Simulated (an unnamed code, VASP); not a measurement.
# ScPd: VASP beside the unnamed code

```
CELL_PARAMETERS angstrom
3.28300 0.00000 0.00000
0.00000 3.28300 0.00000
0.00000 0.00000 3.28300
ATOMIC_POSITIONS crystal
Sc 0.39500 0.39500 0.39500
Pd 0.10500 0.10500 0.10500
```

Change from the starting cell: shortest bond scaled by 0.58, LAPW.

Alike in both runs: task single point; functional LDA; k mesh 9 × 9 × 9; occupations fermi-dirac, width 0.05 eV; no spin polarisation.

|  | VASP | unnamed code |
| --- | --- | --- |
| version | VASP 6.6.1 | unnamed code |
| potentials or method | VASP PAW LDA potentials, release 64 (Sc_sv, Pd), cutoff 520 eV | all-electron LAPW, scalar-relativistic |

VASP gave:

* pressure (GPa): 78.5
* traceless stress, the component that is largest in VASP (GPa): 62.50
* rms of the force components (eV/Å): 16.481

**Question.** Estimate the unnamed code's values.

**Answer.** Pressure (GPa): 79.6; traceless stress, the component that is largest in VASP (GPa): 61.63; rms of the force components (eV/Å): 16.354.

LDA's correlation is that of Perdew and Zunger in VASP and of Perdew and Wang (1992) in the unnamed code. Atom by atom the forces differ by 0.128 eV/Å (rms over components). Both programs put the cell under a high pressure, so it lies far from rest at this level. The unnamed code ran all-electron here, and VASP with PAW potentials.

Noted on VASP's run: the cell as given lies far from equilibrium.

Run times:

- unnamed code: 84 s of wall time on 1 thread of an Intel Xeon Platinum 8488C (Sapphire Rapids), started by `dft run input.yaml --threads 1 --pin off --max-ram 2048MiB --backend cpu --events-out ev --progress --plain --runs-dir out`.

Each run was timed once on a shared host, so it is rough. A run may also have computed things that aren't shown. The unnamed code was a development build.
